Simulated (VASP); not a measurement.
# AcSb (Pm-3m) in VASP: a series of runs

The runs below take AcSb through single point, with PBEsol.

Everything below comes from runs of VASP 6.6.1. Logs are shortened: lines on timing, memory, paths and dates and some standing lists are left out, and cuts for length are marked.

### Step 1. The cell of the first run

Symmetry: Pm-3m, No. 221, cubic system. Conventional cell: a = 4.150 Å, b = 4.150 Å, c = 4.150 Å, α = 90.00°, β = 90.00°, γ = 90.00°. Within 4.7 Å of Ac (site symmetry m-3m) lie 8 Sb at 3.59 Å and 6 Ac at 4.15 Å. Within 4.7 Å of Sb (site symmetry m-3m) lie 8 Ac at 3.59 Å and 6 Sb at 4.15 Å.

### Step 2. Single point, PBEsol (35.74 Å³/atom)

INCAR

```
  ALGO = Normal
  EDIFF = 1E-6
  ENCUT = 500
  GGA = PS
  GGA_COMPAT = F
  ISIF = 2
  ISMEAR = 0
  LASPH = T
  LCHARG = F
  LMAXMIX = 6
  LREAL = F
  LWAVE = F
  NBANDS = 15
  NELM = 200
  PREC = Accurate
  SIGMA = 0.05
```

KPOINTS

```
k-points
0
Gamma
  4 4 4
```

POSCAR

```
AcSb
1.0
    4.1500493582      0.0000000000      0.0000000000
    0.0000000000      4.1500493582      0.0000000000
    0.0000000000      0.0000000000      4.1500493582
Ac Sb
1 1
Direct
    0.0000000000      0.0000000000      0.0000000000
    0.5000000000      0.5000000000      0.5000000000
```

Potentials or basis: VASP PAW PBE potentials, release 64 (Ac, Sb).

Command:

```sh
$ cat potpaw_PBE.64/Ac/POTCAR potpaw_PBE.64/Sb/POTCAR > POTCAR
$ mpirun -np 1 vasp_std > vasp.out
```

OUTCAR:

```text
EDIFF = 1E-6
   ENCUT = 500
   GGA = PS
   ISIF = 2
   ISMEAR = 0
   LASPH = T
   LREAL = F
   NELM = 200
   PREC = Accurate

 ion  position               nearest neighbor table
   1  0.000  0.000  0.000-   2 3.59   2 3.59   2 3.59   2 3.59   2 3.59   2 3.59   2 3.59   2 3.59

   2  0.500  0.500  0.500-   1 3.59   1 3.59   1 3.59   1 3.59   1 3.59   1 3.59   1 3.59   1 3.59

  LATTYP: Found a simple cubic cell.
 ALAT       =     4.1500493582

  Lattice vectors:

 A1 = (   4.1500493582,   0.0000000000,   0.0000000000)
 A2 = (   0.0000000000,   4.1500493582,   0.0000000000)
 A3 = (   0.0000000000,   0.0000000000,   4.1500493582)

Analysis of symmetry for initial positions (statically):
=====================================================================
 Subroutine PRICEL returns:
 Original cell was already a primitive cell.

 Routine SETGRP: Setting up the symmetry group for a
 simple cubic supercell.

 Subroutine GETGRP returns: Found 48 space group operations
 (whereof 48 operations were pure point group operations)
 out of a pool of 48 trial point group operations.

The static configuration has the point symmetry O_h .

Analysis of symmetry for dynamics (positions and initial velocities):
=====================================================================
 Subroutine PRICEL returns:
 Original cell was already a primitive cell.

 Routine SETGRP: Setting up the symmetry group for a
 simple cubic supercell.

 Subroutine GETGRP returns: Found 48 space group operations
 (whereof 48 operations were pure point group operations)
 out of a pool of 48 trial point group operations.

The dynamic configuration has the point symmetry O_h .

 Subroutine INISYM returns: Found 48 space group operations
 (whereof 48 operations are pure point group operations),
 and found     1 'primitive' translations

----------------------------------------------------------------------------------------

                                     Primitive cell

  volume of cell :      71.4759

  direct lattice vectors                    reciprocal lattice vectors
     4.150049358  0.000000000  0.000000000     0.240960990  0.000000000  0.000000000
     0.000000000  4.150049358  0.000000000     0.000000000  0.240960990  0.000000000
     0.000000000  0.000000000  4.150049358     0.000000000  0.000000000  0.240960990

  length of vectors
     4.150049358  4.150049358  4.150049358     0.240960990  0.240960990  0.240960990

  position of ions in fractional coordinates (direct lattice)
     0.000000000  0.000000000  0.000000000
     0.500000000  0.500000000  0.500000000

  ion indices of the primitive-cell ions
   primitive index   ion index
                 1           1
                 2           2

----------------------------------------------------------------------------------------

 KPOINTS: k-points

Automatic generation of k-mesh.
 Grid dimensions read from file:
 generate k-points for:    4    4    4

 Generating k-lattice:

  Cartesian coordinates                     Fractional coordinates (reciprocal lattice)
     0.060240247  0.000000000  0.000000000     0.250000000  0.000000000  0.000000000
     0.000000000  0.060240247  0.000000000     0.000000000  0.250000000  0.000000000
     0.000000000  0.000000000  0.060240247     0.000000000  0.000000000  0.250000000

  Length of vectors
     0.060240247  0.060240247  0.060240247

  Shift w.r.t. Gamma in fractional coordinates (k-lattice)
     0.000000000  0.000000000  0.000000000

 Subroutine IBZKPT returns following result:
 ===========================================

 Found     10 irreducible k-points:

 Following reciprocal coordinates:
            Coordinates               Weight
  0.000000  0.000000  0.000000      1.000000
  0.250000  0.000000  0.000000      6.000000
  0.500000  0.000000  0.000000      3.000000
  0.250000  0.250000  0.000000     12.000000
  0.500000  0.250000  0.000000     12.000000
  0.500000  0.500000  0.000000      3.000000
  0.250000  0.250000  0.250000      8.000000
  0.500000  0.250000  0.250000     12.000000
  0.500000  0.500000  0.250000      6.000000
  0.500000  0.500000  0.500000      1.000000
   k-points           NKPTS =     10   k-points in BZ     NKDIM =     10   number of bands    NBANDS=     15
   number of dos      NEDOS =    301   number of ions     NIONS =      2
   total plane-waves  NPLWV =  27000
   dimension x,y,z NGX =    30 NGY =   30 NGZ =   30
   dimension x,y,z NGXF=    60 NGYF=   60 NGZF=   60
   ions per type =               1   1
   NGX,Y,Z   is equivalent  to a cutoff of  12.02, 12.02, 12.02 a.u.
   NGXF,Y,Z  is equivalent  to a cutoff of  24.04, 24.04, 24.04 a.u.
 SYSTEM =  unknown system
   PREC   = accura    normal or accurate (medium, high low for compatibility)
   ISTART =      0    job   : 0-new  1-cont  2-samecut
   ICHARG =      2    charge: 1-file 2-atom 10-const
   ISPIN  =      1    spin polarized calculation?
   LNONCOLLINEAR =      F non collinear calculations
   LSORBIT =      F    spin-orbit coupling
   LASPH  =      T    aspherical Exc in radial PAW
   ENCUT  =  500.0 eV  36.75 Ry    6.06 a.u.   7.57  7.57  7.57*2*pi/ulx,y,z
   NELM   =    200;   NELMIN=  2; NELMDL= -5     # of ELM steps
   EDIFF  = 0.1E-05   stopping-criterion for ELM
   LREAL  =      F    real-space projection
   EDIFFG = 0.1E-04   stopping-criterion for IOM
   NSW    =      0    number of steps for IOM
   IBRION =     -1    ionic relax: 0-MD 1-quasi-New 2-CG
   NFREE  =      0    steps in history (QN), initial steepest desc. (CG)
   ISIF   =      2    stress and relaxation
   ISYM   =      2    0-nonsym 1-usesym 2-fastsym
   POTIM  = 0.5000    time-step for ionic-motion
   TEBEG  =    0.0;   TEEND  =   0.0 temperature during run
   PSTRESS=    0.0 pullay stress
   NELECT =      16.0000    total number of electrons
   NUPDOWN=      -1.0000    fix difference up-down
   EMIN   =  10.00;   EMAX   =-10.00  energy-range for DOS
[... 5 lines left out ...]
     AMIX     =   0.40;   BMIX     =  1.00
     AMIX_MAG =   1.60;   BMIX_MAG =  1.00
  volume/ion in A,a.u.               =      35.74       241.17
  Fermi-wavevector in a.u.,A,eV,Ry     =   0.994019  1.878424 13.443573  0.988075
  Thomas-Fermi vector in A             =   2.125942
   LORBIT       =      0    0 simple, 1 ext, 2 COOP (PROOUT), +10 PAW based schemes
   GGA     = PS    functional components
   LHFCALC =     F    Hartree Fock is set to
   AEXX    =    0.0000 exact exchange contribution
   IVDW    =     0    specifies the selected vdW correction
   LEPSILON=     F    determine dielectric tensor
   LRPA    =     F    only Hartree local field effects (RPA)
 non-spin polarized calculation
 Gauss-broadening in eV      SIGMA  =   0.05
  energy-cutoff  :      500.00
  volume of cell :       71.48
 maximum number of plane-waves:      1856
   NGX = 15   NGY = 15   NGZ = 15

 number of electron      15.9999997 magnetization

 Free energy of the ion-electron system (eV)
  ---------------------------------------------------
  ext. energy  EPLUGINS =         0.00000000
  ---------------------------------------------------
  free energy    TOTEN  =       -10.91689999 eV

  energy without entropy =      -10.90892523  energy(sigma->0) =      -10.91291261

 E-fermi :   6.4138     XC(G=0):  -9.7879

 val. band max:        6.3884785637   @ k =   0.2500   0.2500   0.0000
 cond. band min:       6.8089561274   @ k =   0.0000   0.0000   0.0000
 fundamental gap:      0.4204775637
 Fermi energy:         6.4137866509

 k-point     1 :       0.0000    0.0000    0.0000
  band No.  band energies     occupation
      1     -29.0111      2.00000
      2      -8.5199      2.00000
      3      -8.5199      2.00000
      4      -8.5199      2.00000
      5      -2.8659      2.00000
      6       6.0795      2.00000
      7       6.0795      2.00000
      8       6.8090      0.00000
      9       6.8090      0.00000
     10       6.8090      0.00000
     11       8.6296      0.00000
     12      10.6354      0.00000
     13      10.6354      0.00000
     14      10.6354      0.00000
     15      11.0308      0.00000

 k-point     2 :       0.2500    0.0000    0.0000
  band No.  band energies     occupation
      1     -29.0015      2.00000
      2      -8.8462      2.00000
      3      -8.4880      2.00000
      4      -8.4880      2.00000
      5      -2.2767      2.00000
      6       3.9841      2.00000
      7       6.3264      1.98650
      8       6.3264      1.98650
      9       6.3857      1.57226
     10       7.9159      0.00000
     11      10.2182      0.00000
     12      10.4912      0.00000
     13      10.4912      0.00000
     14      10.7878      0.00000
     15      10.9032      0.00000

 k-point     3 :       0.5000    0.0000    0.0000
  band No.  band energies     occupation
      1     -28.9920      2.00000
      2      -9.1355      2.00000
      3      -8.4556      2.00000
      4      -8.4556      2.00000
      5      -1.5437      2.00000
      6       2.4334      2.00000
      7       5.9014      2.00000
      8       5.9014      2.00000
      9       6.8241      0.00000
     10       9.3399      0.00000
     11      10.4533      0.00000
     12      10.8747      0.00000
     13      10.8747      0.00000
     14      11.0342      0.00000
     15      11.4487      0.00000
[... 91 lines left out ...]
 k-point     9 :       0.5000    0.5000    0.2500
  band No.  band energies     occupation
      1     -28.9644      2.00000
      2      -8.9357      2.00000
      3      -8.9357      2.00000
      4      -8.6556      2.00000
      5      -1.4648      2.00000
      6       3.9171      2.00000
      7       3.9171      2.00000
      8       4.7501      2.00000
      9       7.6072      0.00000
     10       9.6973      0.00000
     11       9.6973      0.00000
     12      11.1895      0.00000
     13      11.1895      0.00000
     14      11.3819      0.00000
     15      11.9070      0.00000

 k-point    10 :       0.5000    0.5000    0.5000
  band No.  band energies     occupation
      1     -28.9554      2.00000
      2      -8.8864      2.00000
      3      -8.8864      2.00000
      4      -8.8864      2.00000
      5      -1.0323      2.00000
      6       3.3173      2.00000
      7       3.3173      2.00000
      8       3.3173      2.00000
      9      10.3653      0.00000
     10      10.3653      0.00000
     11      10.3653      0.00000
     12      12.0069      0.00000
     13      12.0069      0.00000
     14      12.0069      0.00000
     15      12.0710      0.00000

------------------------ aborting loop because EDIFF is reached ----------------------------------------

  FORCE on cell =-STRESS in cart. coord.  units (eV):
  Direction    XX          YY          ZZ          XY          YZ          ZX
  --------------------------------------------------------------------------------------
  -------------------------------------------------------------------------------------
  Total       -1.9115940     -1.9115940     -1.9115940      0.0000000      0.0000000     -0.0000000
  in kB      -42.8495698    -42.8495698    -42.8495698      0.0000000      0.0000000     -0.0000000
  external PRESSURE =     -42.8495698 kB  Pullay stress =       0.0000000 kB

 VOLUME and BASIS-vectors are now :
 -----------------------------------------------------------------------------
  energy-cutoff  :      500.00
  volume of cell :       71.48
      direct lattice vectors                 reciprocal lattice vectors
     4.150049358  0.000000000  0.000000000     0.240960990  0.000000000  0.000000000
     0.000000000  4.150049358  0.000000000     0.000000000  0.240960990  0.000000000
     0.000000000  0.000000000  4.150049358     0.000000000  0.000000000  0.240960990

 POSITION                                       TOTAL-FORCE (eV/Angst)
 -----------------------------------------------------------------------------------
      0.00000      0.00000      0.00000         0.000000      0.000000      0.000000
      2.07502      2.07502      2.07502         0.000000      0.000000      0.000000
 -----------------------------------------------------------------------------------
    total drift:                               -0.000000     -0.000000     -0.000000

  FREE ENERGIE OF THE ION-ELECTRON SYSTEM (eV)
  ---------------------------------------------------
  free  energy   TOTEN  =       -10.9168999860 eV

  energy  without entropy=      -10.9089252271  energy(sigma->0) =      -10.91291261
```

Wall time 7.9 s (1 thread of Intel Xeon Platinum 8559C (Emerald Rapids), shared host); peak memory 0.17 GiB.

What came out:

| Property | Result |
| --- | --- |
| Free energy | -10.9169 eV |
| Pressure | -4.3 GPa |
| Band gap on the k mesh | zero (bands 8 and 9 overlap by 0.42 eV) |

Caveat: the k points lie up to 0.38 Å⁻¹ apart; the PAW data sets were made with another functional, which shifts forces and pressure a little; spin-orbit coupling is left out, which moves the levels of the heavy elements.

### Step 3. Single point, PBEsol (37.62 Å³/atom)

This run uses another cell than the first one, of 37.62 Å³/atom.

INCAR

```
ALGO = Normal ; EDIFF = 1E-6
ENCUT = 500 ; GGA = PS
GGA_COMPAT = F ; ISIF = 2
ISMEAR = 0 ; LASPH = T
LCHARG = T ; LELF = T
LMAXMIX = 6 ; LREAL = F
LVHAR = T ; LWAVE = F
NBANDS = 15 ; NELM = 200
PREC = Accurate ; SIGMA = 0.05
```

KPOINTS is that of step 2.

POSCAR

```
AcSb
1.0
    4.2216159974      0.0000000000      0.0000000000
    0.0000000000      4.2216159974      0.0000000000
    0.0000000000      0.0000000000      4.2216159974
Ac Sb
1 1
Direct
    0.0000000000      0.0000000000      0.0000000000
    0.5000000000      0.5000000000      0.5000000000
```

Potentials or basis: VASP PAW PBE potentials, release 64 (Ac, Sb).

Command:

```sh
$ cat potpaw_PBE.64/Ac/POTCAR potpaw_PBE.64/Sb/POTCAR > POTCAR
$ mpirun -np 1 vasp_std > vasp.out
```

Run time: 9 s. Hardware: 1 thread of Intel Xeon Platinum 8559C (Emerald Rapids), shared host; peak memory 0.18 GiB.

Results (log left out):

| Property | Result |
| --- | --- |
| Free energy | -10.7961 eV |
| Pressure | -5.9 GPa |
| Band gap on the k mesh | zero (bands 8 and 9 overlap by 0.33 eV) |

Levels at points of the mesh, in eV from the Fermi level:
```tsv
k point	band 6	band 7	band 8	band 9	band 10	band 11
(0.00, 0.00, 0.00)	-0.29	-0.29	0.33	0.33	0.33	1.80
(0.50, 0.00, 0.00)	-3.85	-0.50	-0.50	0.41	2.93	3.87
(0.50, 0.50, 0.00)	-1.68	-1.68	-0.39	0.76	2.17	2.17
(0.50, 0.50, 0.50)	-2.94	-2.94	-2.94	3.73	3.73	3.73
```

Caveat: the k points lie up to 0.37 Å⁻¹ apart; the PAW data sets were made with another functional, which shifts forces and pressure a little; spin-orbit coupling is left out, which moves the levels of the heavy elements.

The gap in the log of VASP goes by the Fermi energy; the results here count the filled bands.